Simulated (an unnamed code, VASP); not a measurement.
**BN in VASP and in the unnamed code**

File INCAR:

```
PREC = Accurate ; ENCUT = 600
EDIFF = 1E-6 ; ISMEAR = 0
SIGMA = 0.1 ; LREAL = False
LASPH = True ; NELM = 120
ALGO = Normal ; ISIF = 2
LWAVE = False ; LCHARG = False
NBANDS = 11 ; GGA_COMPAT = False
```

The input KPOINTS:

```
Automatic mesh
0
Gamma
  8 8 8
```

The input POSCAR:

```
BN
1.0
    0.0000000000      1.8080000000      1.8080000000
    1.8080000000      0.0000000000      1.8080000000
    1.8080000000      1.8080000000      0.0000000000
B N
1 1
Direct
    0.0000000000      0.0000000000      0.0000000000
    0.2500000000      0.2500000000      0.2500000000
```

Input for the unnamed code:

```yaml
crystal:
  lattice:
    - [0.0, 1.808, 1.808]
    - [1.808, 0.0, 1.808]
    - [1.808, 1.808, 0.0]
  atoms:
    - { symbol: B, position: [0.0, 0.0, 0.0] }
    - { symbol: "N", position: [0.25, 0.25, 0.25] }
basis:
  ecutwfc: 420
kpoints:
  mp_grid: { grid: [8, 8, 8] }
hamiltonian:
  xc: lda
  pseudopotentials: { kind: paw, paw: { folder: soft_1 } }
scf:
  occupations: { method: gaussian, width: 0.1 }
output:
  forces: true
  stress: true
  eigenvalues: true
```

Alike in both runs: task single point; functional LDA; k mesh 8 × 8 × 8; occupations gaussian, width 0.1 eV; no spin polarisation.

```csv
,VASP,unnamed code
version,VASP 6.6.1,unnamed code
potentials or method,"VASP PAW LDA potentials, release 64 (B, N), cutoff 600 eV","scalar-relativistic, plane waves, PAW"
valence electrons in the cell,8,8
```

|  | VASP | unnamed code | unnamed code less VASP |
| --- | --- | --- | --- |
| gap on the k mesh at the Fermi level (eV) | 4.34 | 4.35 | +0.012 |
| least direct gap on the mesh (eV) | 8.68 | 8.69 | +0.007 |
| pressure (GPa) | -10.6 | -11.5 | -0.87 |

LDA's correlation is that of Perdew and Zunger in VASP and of Perdew and Wang (1992) in the unnamed code.

How long it took:

|  | VASP | unnamed code |
| --- | --- | --- |
| wall time | not given | 0.33 s |
| run on | 1 core | 4 threads |
| processor | Intel Xeon Platinum 8488C (Sapphire Rapids) | Intel Xeon Platinum 8259CL (Skylake/Cascade Lake) |
| launch command | `mpirun -np 1 vasp_std > vasp.out` | `dft run input.yaml --threads 4 --pin off --max-ram 10240MiB --backend cpu --events-out ev --progress --plain --runs-dir out` |

Each run was timed once on a shared host, so it is rough. A run may also have computed things that aren't shown. The unnamed code was a development build.
